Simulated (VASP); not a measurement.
# C in VASP: a series of runs

C is run at these levels: PBEsol; tasks: single point.

Everything below comes from runs of VASP 6.6.1. Logs are shortened: lines on timing, memory, paths and dates and some standing lists are left out, and cuts for length are marked.

**1. The cell of the first run**

The typed cell holds 2 atoms: a = 2.453 Å, b = 2.453 Å, c = 3.519 Å, α = 110.40°, β = 110.40°, γ = 60.00°.

**2. Single point, PBEsol**

Input file INCAR:

```
SYSTEM = C
PREC     = Accurate       ! precision mode
ENCUT    = 520            ! plane-wave cutoff, eV
EDIFF    = 1E-7           ! SCF threshold, eV
ISMEAR   = 0              ! smearing method
SIGMA    = 0.01           ! smearing width, eV
LREAL    = .False.        ! projectors in reciprocal space
LASPH    = .True.         ! aspherical terms in the spheres
NELM     = 80             ! most SCF steps
ALGO     = Normal         ! electronic algorithm
ISIF     = 2              ! what is computed and relaxed
LWAVE    = .False.        ! write WAVECAR
LCHARG   = .False.        ! write CHGCAR
GGA      = PS             ! functional
NBANDS   = 11             ! bands
```

Input file KPOINTS:

```
regular mesh
0
Gamma
  14 14 8
  0 0 0
```

Input file POSCAR:

```
C
1.0
    2.1241415662     -1.2263559573     -0.0118665326
    2.1241415662      1.2263559573     -0.0118665326
   -1.3986491490      0.0000000000      3.2290495676
C
2
Direct
    0.8334028062      0.8334028062      0.0002155056
    0.1665971938      0.1665971938      0.9997844944
```

Potentials or basis: VASP PAW PBE potentials, release 64 (C).

The run is started by

```sh
$ cat potpaw_PBE.64/C/POTCAR > POTCAR
$ mpirun -np 1 vasp_std > vasp.out
```

OUTCAR:

```text
SYSTEM = C
   PREC = Accurate
   ENCUT = 520
   EDIFF = 1E-7
   ISMEAR = 0
   LREAL = .False.
   LASPH = .True.
   NELM = 80
   ISIF = 2
   GGA = PS

 ion  position               nearest neighbor table
   1  0.833  0.833  0.000-   2 1.42   2 1.42   2 1.42
   2  0.167  0.167  1.000-   1 1.42   1 1.42   1 1.42

  LATTYP: Found a base centered monoclinic cell.
 ALAT       =     4.2483494244
 B/A-ratio  =     0.5773329050
 C/A-ratio  =     0.8283089717
 COS(beta)  =    -0.4025825275

  Lattice vectors:

 A1 = (   2.1241415662,  -1.2263559573,  -0.0118665326)
 A2 = (   2.1241415662,   1.2263559573,  -0.0118665326)
 A3 = (  -1.3986491490,   0.0000000000,   3.2290495676)

Analysis of symmetry for initial positions (statically):
=====================================================================
 Subroutine PRICEL returns:
 Original cell was already a primitive cell.

 Routine SETGRP: Setting up the symmetry group for a
 base centered monoclinic supercell.

 Subroutine GETGRP returns: Found  4 space group operations
 (whereof  4 operations were pure point group operations)
 out of a pool of  4 trial point group operations.

The static configuration has the point symmetry C_2h.

Analysis of symmetry for dynamics (positions and initial velocities):
=====================================================================
 Subroutine PRICEL returns:
 Original cell was already a primitive cell.

 Routine SETGRP: Setting up the symmetry group for a
 base centered monoclinic supercell.

 Subroutine GETGRP returns: Found  4 space group operations
 (whereof  4 operations were pure point group operations)
 out of a pool of  4 trial point group operations.

The dynamic configuration has the point symmetry C_2h.

 Subroutine INISYM returns: Found  4 space group operations
 (whereof  4 operations are pure point group operations),
 and found     1 'primitive' translations

----------------------------------------------------------------------------------------

                                     Primitive cell

  volume of cell :      16.7823

  direct lattice vectors                    reciprocal lattice vectors
     2.124141566 -1.226355957 -0.011866533     0.235960177 -0.407711967  0.102205152
     2.124141566  1.226355957 -0.011866533     0.235960177  0.407711967  0.102205152
    -1.398649149  0.000000000  3.229049568     0.001734274  0.000000000  0.310439843

  length of vectors
     2.452767242  2.452767242  3.518945943     0.482029197  0.482029197  0.310444687

  position of ions in fractional coordinates (direct lattice)
     0.833402806  0.833402806  0.000215506
     0.166597194  0.166597194  0.999784494

  ion indices of the primitive-cell ions
   primitive index   ion index
                 1           1
                 2           2

----------------------------------------------------------------------------------------

 KPOINTS: regular mesh

Automatic generation of k-mesh.
 Grid dimensions read from file:
 generate k-points for:   14   14    8

 Generating k-lattice:

  Cartesian coordinates                     Fractional coordinates (reciprocal lattice)
     0.016854298 -0.029122283  0.007300368     0.071428571 -0.000000000  0.000000000
     0.016854298  0.029122283  0.007300368    -0.000000000  0.071428571  0.000000000
     0.000216784  0.000000000  0.038804980     0.000000000  0.000000000  0.125000000

  Length of vectors
     0.034430657  0.034430657  0.038805586

  Shift w.r.t. Gamma in fractional coordinates (k-lattice)
     0.000000000  0.000000000  0.000000000

 Subroutine IBZKPT returns following result:
 ===========================================

 Found    429 irreducible k-points:

 Following reciprocal coordinates:
            Coordinates               Weight
  0.000000  0.000000  0.000000      1.000000
  0.071429 -0.000000  0.000000      4.000000
  0.142857 -0.000000 -0.000000      4.000000
  0.214286 -0.000000 -0.000000      4.000000
  0.285714 -0.000000  0.000000      4.000000
  0.357143  0.000000 -0.000000      4.000000
[... 16 lines left out ...]
  0.214286  0.142857 -0.000000      4.000000
  0.285714  0.142857 -0.000000      4.000000
 [... further k-points ...]
   k-points           NKPTS =    429   k-points in BZ     NKDIM =    429   number of bands    NBANDS=     11
   number of dos      NEDOS =    301   number of ions     NIONS =      2
   total plane-waves  NPLWV =   9072
   dimension x,y,z NGX =    18 NGY =   18 NGZ =   28
   dimension x,y,z NGXF=    36 NGYF=   36 NGZF=   56
   ions per type =               2
   NGX,Y,Z   is equivalent  to a cutoff of  12.20, 12.20, 13.23 a.u.
   NGXF,Y,Z  is equivalent  to a cutoff of  24.40, 24.40, 26.46 a.u.
 SYSTEM =  C
   PREC   = accura    normal or accurate (medium, high low for compatibility)
   ISTART =      0    job   : 0-new  1-cont  2-samecut
   ICHARG =      2    charge: 1-file 2-atom 10-const
   ISPIN  =      1    spin polarized calculation?
   LNONCOLLINEAR =      F non collinear calculations
   LSORBIT =      F    spin-orbit coupling
   LASPH  =      T    aspherical Exc in radial PAW
   ENCUT  =  520.0 eV  38.22 Ry    6.18 a.u.   4.56  4.56  6.54*2*pi/ulx,y,z
   NELM   =     80;   NELMIN=  2; NELMDL= -5     # of ELM steps
   EDIFF  = 0.1E-06   stopping-criterion for ELM
   LREAL  =      F    real-space projection
   EDIFFG = 0.1E-05   stopping-criterion for IOM
   NSW    =      0    number of steps for IOM
   IBRION =     -1    ionic relax: 0-MD 1-quasi-New 2-CG
   NFREE  =      0    steps in history (QN), initial steepest desc. (CG)
   ISIF   =      2    stress and relaxation
   ISYM   =      2    0-nonsym 1-usesym 2-fastsym
   POTIM  = 0.5000    time-step for ionic-motion
   TEBEG  =    0.0;   TEEND  =   0.0 temperature during run
   PSTRESS=    0.0 pullay stress
   NELECT =       8.0000    total number of electrons
   NUPDOWN=      -1.0000    fix difference up-down
   EMIN   =  10.00;   EMAX   =-10.00  energy-range for DOS
   EFERMI =   0.00;   METHOD = LEGACY
   ISMEAR =     0;   SIGMA  =   0.01  broadening in eV -4-tet -1-fermi 0-gaus
   EFERMI_NEDOS =   21; number of points for ismear=-14 and -15
   IALGO  =     38    algorithm
   IMIX   =      4    mixing-type and parameters
     AMIX     =   0.40;   BMIX     =  1.00
     AMIX_MAG =   1.60;   BMIX_MAG =  1.00
  volume/ion in A,a.u.               =       8.39        56.63
  Fermi-wavevector in a.u.,A,eV,Ry     =   1.278853  2.416682 22.251854  1.635465
  Thomas-Fermi vector in A             =   2.411372
   LORBIT       =      0    0 simple, 1 ext, 2 COOP (PROOUT), +10 PAW based schemes
   GGA     = PS    functional components
   LHFCALC =     F    Hartree Fock is set to
   AEXX    =    0.0000 exact exchange contribution
   IVDW    =     0    specifies the selected vdW correction
   LEPSILON=     F    determine dielectric tensor
   LRPA    =     F    only Hartree local field effects (RPA)
 non-spin polarized calculation
 Gauss-broadening in eV      SIGMA  =   0.01
  energy-cutoff  :      520.00
  volume of cell :       16.78
 maximum number of plane-waves:       466
   NGX =  9   NGY =  9   NGZ = 13

 number of electron       8.0000001 magnetization

 Free energy of the ion-electron system (eV)
  ---------------------------------------------------
  ext. energy  EPLUGINS =         0.00000000
  ---------------------------------------------------
  free energy    TOTEN  =       -19.27480104 eV

  energy without entropy =      -19.27480104  energy(sigma->0) =      -19.27480104

 E-fermi :   4.9896     XC(G=0): -10.8621

 val. band max:        4.8810071554   @ k =  -0.3571   0.3571   0.5000
 cond. band min:       5.3957009027   @ k =  -0.3571   0.3571   0.5000
 fundamental gap:      0.5146937473
 Fermi energy:         4.9895953223

 k-point     1 :       0.0000    0.0000    0.0000
  band No.  band energies     occupation
      1     -14.7297      2.00000
      2      -1.3528      2.00000
      3       2.1146      2.00000
      4       2.1150      2.00000
      5       9.4096      0.00000
      6      13.5228      0.00000
      7      13.5244      0.00000
      8      16.5830      0.00000
      9      18.2043      0.00000
     10      27.7455      0.00000
     11      31.8375      0.00000

 k-point     2 :       0.0714   -0.0000    0.0000
  band No.  band energies     occupation
      1     -14.6043      2.00000
      2      -1.2310      2.00000
      3       1.6277      2.00000
      4       1.8576      2.00000
      5       9.5878      0.00000
      6      13.5907      0.00000
      7      14.0471      0.00000
      8      16.1437      0.00000
      9      18.4145      0.00000
     10      28.1489      0.00000
     11      30.2435      0.00000

 k-point     3 :       0.1429   -0.0000   -0.0000
  band No.  band energies     occupation
      1     -14.2293      2.00000
      2      -0.8673      2.00000
      3       0.3489      2.00000
      4       1.2204      2.00000
      5      10.1210      0.00000
      6      13.6322      0.00000
      7      14.9602      0.00000
      8      15.4736      0.00000
      9      19.0772      0.00000
     10      27.6215      0.00000
     11      29.2880      0.00000

 k-point     4 :       0.2143   -0.0000   -0.0000
  band No.  band energies     occupation
      1     -13.6080      2.00000
      2      -1.3790      2.00000
      3      -0.2662      2.00000
      4       0.4505      2.00000
      5      10.9925      0.00000
      6      13.2029      0.00000
      7      13.6143      0.00000
      8      17.5185      0.00000
      9      20.0740      0.00000
     10      25.4928      0.00000
     11      27.8304      0.00000
[... 239 lines left out ...]
 k-point    22 :       0.1429    0.1429   -0.0000
  band No.  band energies     occupation
      1     -14.2049      2.00000
      2      -1.0610      2.00000
      3       0.3733      2.00000
      4       1.1988      2.00000
      5      10.4913      0.00000
      6      13.5741      0.00000
      7      14.9151      0.00000
      8      15.4799      0.00000
      9      19.1243      0.00000
     10      27.2210      0.00000
     11      29.1770      0.00000

 k-point    23 :       0.2143    0.1429   -0.0000
  band No.  band energies     occupation
      1     -13.8207      2.00000
      2      -0.7802      2.00000
      3      -0.5484      2.00000
      4       0.4986      2.00000
      5      11.1821      0.00000
      6      13.7100      0.00000
      7      14.0675      0.00000
      8      16.1695      0.00000
      9      20.0124      0.00000
     10      25.3938      0.00000
     11      29.7123      0.00000

 k-point    24 :       0.2857    0.1429   -0.0000
  band No.  band energies     occupation
      1     -13.1938      2.00000
      2      -1.7456      2.00000
      3      -0.5861      2.00000
      4      -0.2418      2.00000
      5      12.1833      0.00000
      6      12.4284      0.00000
      7      14.7949      0.00000
      8      16.5573      0.00000
      9      21.5019      0.00000
     10      23.3635      0.00000
     11      29.2375      0.00000

 [... further k-points ...]
[... 5 lines left out ...]
  --------------------------------------------------------------------------------------
  -------------------------------------------------------------------------------------
  Total        0.4312618      0.4323078      0.3072935      0.0000000      0.0000000     -0.0007877
  in kB       41.1717236     41.2715796     29.3367072      0.0000000      0.0000000     -0.0751980
  external PRESSURE =      37.2600034 kB  Pullay stress =       0.0000000 kB

 VOLUME and BASIS-vectors are now :
 -----------------------------------------------------------------------------
  energy-cutoff  :      520.00
  volume of cell :       16.78
      direct lattice vectors                 reciprocal lattice vectors
     2.124141566 -1.226355957 -0.011866533     0.235960177 -0.407711967  0.102205152
     2.124141566  1.226355957 -0.011866533     0.235960177  0.407711967  0.102205152
    -1.398649149  0.000000000  3.229049568     0.001734274  0.000000000  0.310439843

 POSITION                                       TOTAL-FORCE (eV/Angst)
 -----------------------------------------------------------------------------------
      3.54023      0.00000     -0.01908         0.000190      0.000000      0.000376
     -0.69060      0.00000      3.22440        -0.000190      0.000000     -0.000376
 -----------------------------------------------------------------------------------
    total drift:                                0.000000      0.000000     -0.000000

  FREE ENERGIE OF THE ION-ELECTRON SYSTEM (eV)
  ---------------------------------------------------
  free  energy   TOTEN  =       -19.2748010444 eV

  energy  without entropy=      -19.2748010444  energy(sigma->0) =      -19.27480104
```

Wall time 72 s (1 thread of Intel Xeon Platinum 8259CL at 2.50GHz (Skylake/Cascade Lake), shared host); peak memory 0.17 GiB.

Results:

| Item | Value |
| --- | --- |
| Free energy | -19.2748 eV |
| Pressure | 3.7 GPa |

Stress tensor (GPa, compression positive):
```
 4.12  0.00 -0.01
 0.00  4.13  0.00
-0.01  0.00  2.93
```

Caveat: the cell stands under pressure; this functional lacks dispersion, which binds layers or chains, so the pressure and a relaxed spacing across them are unreliable; the PAW data sets were made with another functional, which shifts forces and pressure a little.

**3. Single point, PBEsol (9.35 Å³/atom)**

This run uses another cell than the first one, of 9.35 Å³/atom.

Input file INCAR:

```
SYSTEM = C
ALGO = Normal
EDIFF = 1E-7
ENCUT = 520
GGA = PS
ISIF = 2
ISMEAR = 0
LASPH = .TRUE.
LCHARG = .FALSE.
LREAL = .FALSE.
LWAVE = .FALSE.
NBANDS = 11
NELM = 80
PREC = Accurate
SIGMA = 0.01
```

Input file KPOINTS:

```
k-points
0
G
  14 14 8
  0 0 0
```

Input file POSCAR:

```
C
1.0
    2.1290159473     -1.2292017376     -0.0105319831
    2.1290159473      1.2292017376     -0.0105319831
   -1.3978819084      0.0000000000      3.5778790368
C
2
Direct
    0.8333503258      0.8333503258      0.0000501998
    0.1666496742      0.1666496742      0.9999498002
```

Potentials or basis: VASP PAW PBE potentials, release 64 (C).

The run is started by

```sh
$ cat potpaw_PBE.64/C/POTCAR > POTCAR
$ mpirun -np 1 vasp_std > vasp.out
```

Run time: 94 s. Hardware: 1 thread of Intel Xeon Platinum 8259CL at 2.50GHz (Skylake/Cascade Lake), shared host; peak memory 0.17 GiB.

Results (log left out):

| Item | Value |
| --- | --- |
| Free energy | -19.2907 eV |
| Pressure | 0.8 GPa |

Stress tensor (GPa, compression positive):
```
 1.19  0.00 -0.01
 0.00  1.19  0.00
-0.01  0.00  0.12
```

Caveat: this functional lacks dispersion, which binds layers or chains, so the pressure and a relaxed spacing across them are unreliable; the PAW data sets were made with another functional, which shifts forces and pressure a little.

**4. Single point, PBEsol**

This run uses another cell than the first one, of 9.54 Å³/atom.

INCAR: that of step 3 with these lines changed.

```diff
@@ -12,3 +12,3 @@
 NBANDS = 11
-NELM = 80
+NELM = 60
 PREC = Accurate
```

KPOINTS is that of step 3.

Input file POSCAR:

```
C
1.0
    2.1293959968     -1.2294225056     -0.0102474541
    2.1293959968      1.2294225056     -0.0102474541
   -1.3973001682      0.0000000000      3.6492604793
C
2
Direct
    0.8333462079      0.8333462079      0.0000376161
    0.1666537921      0.1666537921      0.9999623839
```

The run is started by

```sh
$ cat potpaw_PBE.64/C/POTCAR > POTCAR
$ mpirun -np 1 vasp_std > vasp.out
```

Wall time 78 s (1 thread of Intel Xeon Platinum 8259CL at 2.50GHz (Skylake/Cascade Lake), shared host); peak memory 0.17 GiB.

Results (log left out):

* Free energy: -19.2910 eV
* Pressure: 0.6 GPa

Stress tensor (GPa, compression positive):
```
 0.97  0.00 -0.01
 0.00  0.97  0.00
-0.01  0.00 -0.06
```

Caveat: this functional lacks dispersion, which binds layers or chains, so the pressure and a relaxed spacing across them are unreliable; the PAW data sets were made with another functional, which shifts forces and pressure a little.

**5. Summary**

| cell | pressure (GPa) |
| --- | --- |
| a = 2.453, b = 2.453, c = 3.519 Å, angles 110.4, 110.4, 60.0°, 2 atoms, atomic positions A | 3.7 |
| a = 2.458, b = 2.458, c = 3.841 Å, angles 108.6, 108.6, 60.0°, 2 atoms, atomic positions B | 0.8 |
| a = 2.459, b = 2.459, c = 3.908 Å, angles 108.3, 108.3, 60.0°, 2 atoms, atomic positions B | 0.6 |

Alike in all rows: task single point; level PBEsol; potentials or basis VASP PAW PBE potentials, release 64 (C); no spin polarisation; k mesh 14 × 14 × 8; cutoff (eV) 520; smearing gaussian 0.01 eV.

Caveats: this functional lacks dispersion, which binds layers or chains, so the pressure and a relaxed spacing across them are unreliable; the PAW data sets were made with another functional, which shifts forces and pressure a little; the cell stands under pressure (at least some runs).

Absolute energies hang on the potentials; compare differences alone.
